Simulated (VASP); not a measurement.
# Ru in VASP: single point with PBE

Aim: the single point of Ru with PBE.

Program: VASP 6.6.1. These are calculated values, not measurements. Logs are shortened: lines on timing, memory, paths and dates and some standing lists are left out, and cuts for length are marked.

## Step 1: The cell of the first run

The cell holds a slab with vacuum, 6 atoms: a = 2.721 Å, b = 4.296 Å, c = 21.499 Å, α = 90.00°, β = 90.00°, γ = 90.00°.

## Step 2: Single point, PBE

INCAR reads:

```
PREC = Accurate ; ENCUT = 520
EDIFF = 1E-7 ; ISMEAR = -1
SIGMA = 0.1 ; LREAL = F
LASPH = T ; NELM = 80
ALGO = Normal ; ISIF = 2
LWAVE = F ; LCHARG = F
LDIPOL = T ; IDIPOL = 3
DIPOL = 0.5 0.5 0.500 ; GGA = PE
NBANDS = 51
```

KPOINTS reads:

```
Automatic mesh
0
Gamma
  15 10 1
```

POSCAR reads:

```
Ru
1.0
    2.7211623488      0.0000000000      0.0000000000
    0.0000000000      4.2959980363      0.0000000000
    0.0000000000      0.0000000000     21.4987000000
Ru
6
Direct
    0.7500000000      0.7500000000      0.3782574067
    0.2500000000      0.2500000000      0.4083088338
    0.2500000000      0.7500000000      0.4828233927
    0.7500000000      0.2500000000      0.5171766075
    0.7500000000      0.7500000000      0.5916911660
    0.2500000000      0.2500000000      0.6217425933
```

Potentials or basis: VASP PAW PBE potentials, release 64 (Ru_pv).

The run is started by

```console
$ cat potpaw_PBE.64/Ru_pv/POTCAR > POTCAR
$ mpirun -np 1 vasp_std > vasp.out
```

OUTCAR:

```text
PREC = Accurate
   ENCUT = 520
   EDIFF = 1E-7
   ISMEAR = -1
   LREAL = F
   LASPH = T
   NELM = 80
   ISIF = 2
   GGA = PE

 ion  position               nearest neighbor table
   1  0.750  0.750  0.378-   2 2.62   2 2.62   2 2.62   2 2.62   3 2.63   3 2.63
   2  0.250  0.250  0.408-   1 2.62   1 2.62   1 2.62   1 2.62   3 2.68   3 2.68   4 2.71   4 2.71

   3  0.250  0.750  0.483-   1 2.63   1 2.63   4 2.65   4 2.65   4 2.65   4 2.65   2 2.68   2 2.68
                             5 2.71   5 2.71
   4  0.750  0.250  0.517-   6 2.63   6 2.63   3 2.65   3 2.65   3 2.65   3 2.65   5 2.68   5 2.68
                             2 2.71   2 2.71
   5  0.750  0.750  0.592-   6 2.62   6 2.62   6 2.62   6 2.62   4 2.68   4 2.68   3 2.71   3 2.71

   6  0.250  0.250  0.622-   5 2.62   5 2.62   5 2.62   5 2.62   4 2.63   4 2.63

  LATTYP: Found a simple orthorhombic cell.
 ALAT       =     2.7211623488
 B/A-ratio  =     1.5787363948
 C/A-ratio  =     7.9005576457

  Lattice vectors:

 A1 = (   2.7211623488,   0.0000000000,   0.0000000000)
 A2 = (   0.0000000000,   4.2959980363,   0.0000000000)
 A3 = (   0.0000000000,   0.0000000000,  21.4987000000)

Analysis of symmetry for initial positions (statically):
=====================================================================
 Subroutine PRICEL returns:
 Original cell was already a primitive cell.

 Routine SETGRP: Setting up the symmetry group for a
 simple orthorhombic supercell.

 Subroutine GETGRP returns: Found  8 space group operations
 (whereof  2 operations were pure point group operations)
 out of a pool of  8 trial point group operations.

The static configuration has the point symmetry S_2 .
 The point group associated with its full space group is D_2h.

Analysis of symmetry for dynamics (positions and initial velocities):
=====================================================================
 Subroutine PRICEL returns:
 Original cell was already a primitive cell.

 Routine SETGRP: Setting up the symmetry group for a
 simple orthorhombic supercell.

 Subroutine GETGRP returns: Found  8 space group operations
 (whereof  2 operations were pure point group operations)
 out of a pool of  8 trial point group operations.

The dynamic configuration has the point symmetry S_2 .
 The point group associated with its full space group is D_2h.

 Subroutine INISYM returns: Found  8 space group operations
 (whereof  2 operations are pure point group operations),
 and found     1 'primitive' translations

----------------------------------------------------------------------------------------

                                     Primitive cell

  volume of cell :     251.3221

  direct lattice vectors                    reciprocal lattice vectors
     2.721162349  0.000000000  0.000000000     0.367490018  0.000000000  0.000000000
     0.000000000  4.295998036  0.000000000     0.000000000  0.232774781  0.000000000
     0.000000000  0.000000000 21.498700000     0.000000000  0.000000000  0.046514440

  length of vectors
     2.721162349  4.295998036 21.498700000     0.367490018  0.232774781  0.046514440

  position of ions in fractional coordinates (direct lattice)
     0.750000000  0.750000000  0.378257407
     0.250000000  0.250000000  0.408308834
     0.250000000  0.750000000  0.482823393
     0.750000000  0.250000000  0.517176607
     0.750000000  0.750000000  0.591691166
     0.250000000  0.250000000  0.621742593

  ion indices of the primitive-cell ions
   primitive index   ion index
                 1           1
                 2           2
                 3           3
                 4           4
                 5           5
                 6           6

----------------------------------------------------------------------------------------

 KPOINTS: Automatic mesh

Automatic generation of k-mesh.
 Grid dimensions read from file:
 generate k-points for:   15   10    1

 Generating k-lattice:

  Cartesian coordinates                     Fractional coordinates (reciprocal lattice)
     0.024499335  0.000000000  0.000000000     0.066666667  0.000000000  0.000000000
     0.000000000  0.023277478  0.000000000     0.000000000  0.100000000  0.000000000
     0.000000000  0.000000000  0.046514440     0.000000000  0.000000000  1.000000000

  Length of vectors
     0.024499335  0.023277478  0.046514440

  Shift w.r.t. Gamma in fractional coordinates (k-lattice)
     0.000000000  0.000000000  0.000000000

 Subroutine IBZKPT returns following result:
 ===========================================

 Found     48 irreducible k-points:

 Following reciprocal coordinates:
            Coordinates               Weight
  0.000000  0.000000  0.000000      1.000000
  0.066667  0.000000  0.000000      2.000000
  0.133333  0.000000  0.000000      2.000000
  0.200000  0.000000  0.000000      2.000000
  0.266667  0.000000  0.000000      2.000000
  0.333333  0.000000  0.000000      2.000000
[... 16 lines left out ...]
  0.400000  0.200000  0.000000      4.000000
  0.466667  0.200000  0.000000      4.000000
 [... further k-points ...]
   k-points           NKPTS =     48   k-points in BZ     NKDIM =     48   number of bands    NBANDS=     51
   number of dos      NEDOS =    301   number of ions     NIONS =      6
   total plane-waves  NPLWV = 102400
   dimension x,y,z NGX =    20 NGY =   32 NGZ =  160
   dimension x,y,z NGXF=    40 NGYF=   64 NGZF=  320
   ions per type =               6
   NGX,Y,Z   is equivalent  to a cutoff of  12.22, 12.38, 12.37 a.u.
   NGXF,Y,Z  is equivalent  to a cutoff of  24.44, 24.77, 24.75 a.u.
 SYSTEM =  unknown system
   PREC   = accura    normal or accurate (medium, high low for compatibility)
   ISTART =      0    job   : 0-new  1-cont  2-samecut
   ICHARG =      2    charge: 1-file 2-atom 10-const
   ISPIN  =      1    spin polarized calculation?
   LNONCOLLINEAR =      F non collinear calculations
   LSORBIT =      F    spin-orbit coupling
   LASPH  =      T    aspherical Exc in radial PAW
   ENCUT  =  520.0 eV  38.22 Ry    6.18 a.u.   5.06  7.99 39.97*2*pi/ulx,y,z
   NELM   =     80;   NELMIN=  2; NELMDL= -5     # of ELM steps
   EDIFF  = 0.1E-06   stopping-criterion for ELM
   LREAL  =      F    real-space projection
   EDIFFG = 0.1E-05   stopping-criterion for IOM
   NSW    =      0    number of steps for IOM
   IBRION =     -1    ionic relax: 0-MD 1-quasi-New 2-CG
   NFREE  =      0    steps in history (QN), initial steepest desc. (CG)
   ISIF   =      2    stress and relaxation
   ISYM   =      2    0-nonsym 1-usesym 2-fastsym
   POTIM  = 0.5000    time-step for ionic-motion
   TEBEG  =    0.0;   TEEND  =   0.0 temperature during run
   PSTRESS=    0.0 pullay stress
   NELECT =      84.0000    total number of electrons
   NUPDOWN=      -1.0000    fix difference up-down
   EMIN   =  10.00;   EMAX   =-10.00  energy-range for DOS
   EFERMI =   0.00;   METHOD = LEGACY
   ISMEAR =    -1;   SIGMA  =   0.10  broadening in eV -4-tet -1-fermi 0-gaus
   EFERMI_NEDOS =   21; number of points for ismear=-14 and -15
   IALGO  =     38    algorithm
   IMIX   =      4    mixing-type and parameters
     AMIX     =   0.40;   BMIX     =  1.00
     AMIX_MAG =   1.60;   BMIX_MAG =  1.00
  volume/ion in A,a.u.               =      41.89       282.67
  Fermi-wavevector in a.u.,A,eV,Ry     =   1.136120  2.146956 17.561985  1.290770
  Thomas-Fermi vector in A             =   2.272825
   LORBIT       =      0    0 simple, 1 ext, 2 COOP (PROOUT), +10 PAW based schemes
   GGA     = PE    functional components
   LHFCALC =     F    Hartree Fock is set to
   AEXX    =    0.0000 exact exchange contribution
   IVDW    =     0    specifies the selected vdW correction
   LEPSILON=     F    determine dielectric tensor
   LRPA    =     F    only Hartree local field effects (RPA)
 non-spin polarized calculation
  energy-cutoff  :      520.00
  volume of cell :      251.32
 maximum number of plane-waves:      6840
   NGX = 11   NGY = 15   NGZ = 79

 dipolmoment           0.000000      0.000000      0.000000 electrons x Angstroem

 number of electron      84.0000030 magnetization

 dipolmoment           0.000000      0.000000     -0.000000 electrons x Angstroem

 Free energy of the ion-electron system (eV)
  ---------------------------------------------------
  ext. energy  EPLUGINS =         0.00000000
  ---------------------------------------------------
  free energy    TOTEN  =       -51.26394357 eV

  energy without entropy =      -50.98628131  energy(sigma->0) =      -51.12511244

 E-fermi :   0.9572     XC(G=0):  -5.5187

 val. band max:        0.9529037056   @ k =   0.3333   0.1000   0.0000
 cond. band min:       0.9588410991   @ k =   0.2667   0.1000   0.0000
 fundamental gap:      0.0059373935
 Fermi energy:         0.9572267122

 k-point     1 :       0.0000    0.0000    0.0000
  band No.  band energies     occupation
      1     -42.6641      2.00000
      2     -42.4166      2.00000
      3     -42.2994      2.00000
      4     -42.2910      2.00000
      5     -42.1814      2.00000
      6     -42.0879      2.00000
[... 43 lines left out ...]
     50       3.0421      0.00000
     51       3.0491      0.00000

 k-point     2 :       0.0667    0.0000    0.0000
  band No.  band energies     occupation
      1     -42.6533      2.00000
      2     -42.4113      2.00000
      3     -42.2901      2.00000
      4     -42.2877      2.00000
      5     -42.1714      2.00000
      6     -42.1096      2.00000
[... 43 lines left out ...]
     50       2.8161      0.00000
     51       2.9671      0.00000

 k-point     3 :       0.1333    0.0000    0.0000
  band No.  band energies     occupation
      1     -42.6217      2.00000
      2     -42.3977      2.00000
      3     -42.2800      2.00000
      4     -42.2634      2.00000
      5     -42.1665      2.00000
      6     -42.1419      2.00000
[... 1123 lines left out ...]
     50       3.1027      0.00000
     51       5.0379      0.00000

 k-point    24 :       0.4667    0.2000    0.0000
  band No.  band energies     occupation
      1     -42.5945      2.00000
      2     -42.5748      2.00000
      3     -42.3211      2.00000
      4     -42.3188      2.00000
      5     -42.2096      2.00000
      6     -42.1605      2.00000
[... 43 lines left out ...]
     50       4.2554      0.00000
     51       5.3806      0.00000

 [... further k-points ...]

------------------------ aborting loop because EDIFF is reached ----------------------------------------

 vacuum level on the upper side and lower side of the slab       (xc-potential included)        -0.072        -0.072

  FORCE on cell =-STRESS in cart. coord.  units (eV):
  Direction    XX          YY          ZZ          XY          YZ          ZX
  --------------------------------------------------------------------------------------
  -------------------------------------------------------------------------------------
  Total       -4.0190292     -2.0042471     -0.0166793      0.0000000      0.0000000      0.0000000
  in kB      -25.6212914    -12.7770655     -0.1063302      0.0000000      0.0000000      0.0000000
  external PRESSURE =     -12.8348957 kB  Pullay stress =       0.0000000 kB

 VOLUME and BASIS-vectors are now :
 -----------------------------------------------------------------------------
  energy-cutoff  :      520.00
  volume of cell :      251.32
      direct lattice vectors                 reciprocal lattice vectors
     2.721162349  0.000000000  0.000000000     0.367490018  0.000000000  0.000000000
     0.000000000  4.295998036  0.000000000     0.000000000  0.232774781  0.000000000
     0.000000000  0.000000000 21.498700000     0.000000000  0.000000000  0.046514440

 POSITION                                       TOTAL-FORCE (eV/Angst)
 -----------------------------------------------------------------------------------
      2.04087      3.22200      8.13204        -0.000000     -0.000000     -0.003527
      0.68029      1.07400      8.77811         0.000000      0.000000     -0.008205
      0.68029      3.22200     10.38008        -0.000000      0.000000     -0.006925
      2.04087      1.07400     11.11862        -0.000000      0.000000      0.006925
      2.04087      3.22200     12.72059        -0.000000      0.000000      0.008205
      0.68029      1.07400     13.36666        -0.000000     -0.000000      0.003527
 -----------------------------------------------------------------------------------
    total drift:                                0.000000      0.000000      0.000000

  FREE ENERGIE OF THE ION-ELECTRON SYSTEM (eV)
  ---------------------------------------------------
  free  energy   TOTEN  =       -51.2639435702 eV

  energy  without entropy=      -50.9862813099  energy(sigma->0) =      -51.12511244

 vacuum level on the upper side and lower side of the slab         5.726         5.726
```

Wall time 18 min (1 thread of Intel Xeon 8481C, shared host); peak memory 0.56 GiB.

What came out:

```
Free energy            : -51.2639 eV
Largest force          : 0.008 eV/Å
Band gap on the k mesh : zero (bands 42 and 43 overlap by 1.26 eV)
```

Forces on the atoms (eV/Å):
```
Ru   0.000  0.000 -0.004
Ru   0.000  0.000 -0.008
Ru   0.000  0.000 -0.007
Ru   0.000  0.000  0.007
Ru   0.000  0.000  0.008
Ru   0.000  0.000  0.004
```

Levels at points of the mesh, in eV from the Fermi level:
| k point | band 39 | band 40 | band 41 | band 42 | band 43 | band 44 | band 45 | band 46 |
| --- | --- | --- | --- | --- | --- | --- | --- | --- |
| (0.00, 0.00, 0.00) | -1.34 | -0.91 | -0.85 | -0.69 | -0.53 | -0.46 | 0.05 | 0.08 |
| (0.00, 0.50, 0.00) | -0.82 | -0.82 | -0.55 | -0.55 | 0.28 | 0.28 | 0.31 | 0.31 |
